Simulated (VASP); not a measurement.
# NiO in VASP: notebook, part 2 of 2

VASP 6.6.1.

## (5) Relaxation of cell and atoms, BLYP, collinear spin, ferromagnetic start

This run uses another cell than the first one, of 9.08 Å³/atom, 0.962 times its volume.

Input file INCAR:

```
SYSTEM = NiO
AGGAC = 1.0
AGGAX = 1.0
ALDAC = 0.0
ALDAX = 1.0
ALGO = Normal
EDIFF = 1E-7
EDIFFG = -0.01
ENCUT = 600
GGA = B5
GGA_COMPAT = .False.
IBRION = 2
ISIF = 3
ISMEAR = -5
ISPIN = 2
LASPH = .True.
LCHARG = .False.
LMAXMIX = 4
LORBIT = 11
LREAL = .False.
LWAVE = .False.
MAGMOM = 1.7 0.38
NELM = 200
NELMIN = 4
NSW = 60
PREC = Accurate
SIGMA = 0.05
```

Input file KPOINTS:

```
k-points
0
Gamma
  11 11 11
  0 0 0
```

Input file POSCAR:

```
NiO
1.0
    0.0000000000      2.0859016414      2.0859016414
    2.0859016414      0.0000000000      2.0859016414
    2.0859016414      2.0859016414      0.0000000000
Ni O
1 1
Direct
    0.0000000000      0.0000000000      0.0000000000
    0.5000000000      0.5000000000      0.5000000000
```

Potentials or basis: VASP PAW PBE potentials, release 64 (Ni_sv_GW, O).

On the command line:

```sh
$ cat potpaw_PBE.64/Ni_sv_GW/POTCAR potpaw_PBE.64/O/POTCAR > POTCAR
$ mpirun -np 1 vasp_std > vasp.out
```

Run time: 3.4 min. Hardware: 1 thread of AMD EPYC 9R45 (Zen 5), shared host; peak memory 0.16 GiB.

The run converged. Its results:

* Free energy: -11.5975 eV
* Relaxed volume: 9.72 Å³/atom
* Relaxed cell: a = 3.018 Å, b = 3.018 Å, c = 3.018 Å, α = 60.00°, β = 60.00°, γ = 60.00°
* Space group after relaxing (to 0.05 Å): Fm-3m (No. 225)
* Energy gained by relaxing: 21.6 meV/atom
* Ionic steps: 4
* Pressure after relaxing: 0.0 GPa
* Net moment: -1.93 μB per cell
* Site moments: Ni -1.56; O -0.32 μB
* Valence electrons inside the program's atomic spheres: Ni 16.14; O 4.97

The path:
```tsv
step	energy change (eV)	largest force (eV/Å)	pressure (GPa)	volume (Å³)
1	0.0000	0.0000	12.92	18.15
2	-0.0280	0.0000	-5.62	20.14
3	-0.0433	0.0000	0.86	19.33
4	-0.0431	0.0000	0.02	19.43
```

Final structure:
```xyz
2
Lattice="0.0000 2.1338 2.1338 2.1338 0.0000 2.1338 2.1338 2.1338 0.0000" Properties=species:S:1:pos:R:3 pbc="T T T"
Ni    2.1338    2.1338    0.0000
O     2.1338    2.1338    2.1338
```

Levels at points of the mesh, in eV from the Fermi level:
Spin up:
```tsv
k point	band 9	band 10	band 11	band 12	band 13	band 14
(0.00, 0.00, 0.00)	-1.74	-1.74	-1.74	-0.37	-0.37	1.83
```
Spin down:
| k point | band 10 | band 11 | band 12 | band 13 | band 14 | band 15 | band 16 | band 17 |
| --- | --- | --- | --- | --- | --- | --- | --- | --- |
| (0.00, 0.00, 0.00) | -2.67 | -2.58 | -2.58 | -2.58 | 1.46 | 18.31 | 18.69 | 18.69 |

Caveat: the PAW data sets were made with another functional, which shifts forces and pressure a little; a cell with one magnetic atom can't hold antiferromagnetic order, which such compounds often take; semilocal functionals often make such compounds metallic where correlation or magnetic order opens a gap, which also shifts bond lengths; tetrahedron occupations give inexact forces and stress in metals. BLYP gives volumes clearly too large for solids.

## (6) Single point, PBE+U (the cell strained at random)

Input file INCAR:

```
ALGO = Normal ; EDIFF = 1E-7
ENCUT = 520 ; GGA = PE
ISIF = 2 ; ISMEAR = 0
LASPH = True ; LCHARG = False
LDAU = True ; LDAUJ = 0 0
LDAUL = 2 -1 ; LDAUPRINT = 1
LDAUTYPE = 2 ; LDAUU = 3 0
LMAXMIX = 4 ; LREAL = False
LWAVE = False ; NBANDS = 15
NELM = 150 ; PREC = Accurate
SIGMA = 0.01
```

Input file KPOINTS:

```
k-points
0
Gamma
  11 11 11
```

Input file POSCAR:

```
NiO
1.0
    0.0014330000      2.0631410000      2.0993320000
    2.0304400000     -0.0170380000      2.1178030000
    2.0513760000      2.1025490000     -0.0379740000
Ni O
1 1
Direct
    0.0000000000      0.0000000000      0.0000000000
    0.5000000000      0.5000000000      0.5000000000
```

Potentials or basis: VASP PAW PBE potentials, release 64 (Ni, O).

On the command line:

```sh
$ cat potpaw_PBE.64/Ni/POTCAR potpaw_PBE.64/O/POTCAR > POTCAR
$ mpirun -np 1 vasp_std > vasp.out
```

Run time: 83 s. Hardware: 1 thread of Intel Xeon Platinum 8488C (Sapphire Rapids), shared host; peak memory 0.29 GiB.

It converged, with:

```
Free energy            : -9.6821 eV
Pressure               : -5.6 GPa
Band gap on the k mesh : zero (band 8 reaches 8.82 eV, above the bottom of band 9 at 6.12 eV)
```

Stress tensor (GPa, compression positive):
```
-5.09 -0.71  0.50
-0.71 -6.26  1.28
 0.50  1.28 -5.35
```

Levels at points of the mesh, in eV from the Fermi level:
| k point | band 4 | band 5 | band 6 | band 7 | band 8 | band 9 | band 10 | band 11 | band 12 | band 13 |
| --- | --- | --- | --- | --- | --- | --- | --- | --- | --- | --- |
| (0.00, 0.00, 0.00) | -2.90 | -2.81 | -2.72 | -2.55 | -1.60 | -1.52 | 1.97 | 18.13 | 18.18 | 18.78 |

Eigenvalues of the final occupation matrices:
| site | spin | trace | eigenvalues |
| --- | --- | --- | --- |
| site 1 d | 1 | 4.23 | 0.63 0.70 0.96 0.97 0.97 |
| site 1 d | 2 | 4.23 | 0.63 0.70 0.96 0.97 0.97 |

Caveat: the cell differs from its parent crystal (the cell strained at random); the run has no spin polarisation; U without spin polarisation on a metal has little footing. Spin polarisation is off, so any magnetic state and its effect on volume and gap are missing.

## (7) Summary

```tsv
task	level	potentials or basis	spin	U	cell	k mesh	cutoff (eV)	smearing	second run	gap on the mesh (eV)	pressure (GPa)	moment (μB)
single point	RPBE+D4	VASP PAW PBE potentials, release 64 (Ni, O)	collinear, ferromagnetic start	-	a = 2.989 Å, angles 60.0°, 2 atoms	11 × 11 × 11	600	fermi-dirac 0.05 eV	-	none	-2.0	1.87
single point	RPBE+D4	VASP PAW PBE potentials, release 64 (Ni, O)	collinear, ferromagnetic start	-	a = 3.008 Å, angles 60.0°, 2 atoms	11 × 11 × 11	600	fermi-dirac 0.05 eV	-	none	-7.6	1.90
single point	PBE	VASP PAW PBE potentials, release 64 (Ni, O)	collinear, ferromagnetic start	-	a = 2.950 Å, angles 60.0°, 2 atoms	19 × 19 × 19	600	fermi-dirac 0.05 eV	-	none	5.0	1.68
relaxation of cell and atoms	BLYP	VASP PAW PBE potentials, release 64 (Ni_sv_GW, O)	collinear, ferromagnetic start	-	relaxed from a = 2.950 Å, angles 60.0°, 2 atoms	11 × 11 × 11	600	tetrahedron	valence_matched	none	0.0	1.93
single point	PBE+U	VASP PAW PBE potentials, release 64 (Ni, O)	off	Ni d U = 3.0 eV	a = 2.943, b = 2.934, c = 2.938 Å, angles 62.0, 60.5, 59.3°, 2 atoms	11 × 11 × 11	520	gaussian 0.01 eV	-	none	-5.6	-
```

Caveats: a cell with one magnetic atom can't hold antiferromagnetic order, which such compounds often take (some runs); semilocal functionals often make such compounds metallic where correlation or magnetic order opens a gap, which also shifts bond lengths (some runs); the PAW data sets were made with another functional, which shifts forces and pressure a little (some runs); pairwise dispersion overbinds metals, which lowers pressure and volume (some runs); tetrahedron occupations give inexact forces and stress in metals (some runs); U without spin polarisation on a metal has little footing (some runs).

Absolute energies hang on the potentials; compare differences alone.

## (8) Comparison with measurements

Step 2. Measured gap of NiO: 4.3 eV (quoted in “Local correlations, non-local screening, multiplets, and band formation in NiO”, 2012, arxiv:1210.6675). This calculation gives 0.00 eV (-4.30 eV). So large a miss can be the level of theory's own, or it may mean another phase, state or a wrong row. The value is that of RPBE+D4 on a finite k mesh, which can miss the band edges, without temperature or zero-point motion. Semilocal functionals fall short of measured gaps as a rule. The run's magnetic order (collinear spin, ferromagnetic start) needn't be the measured crystal's.
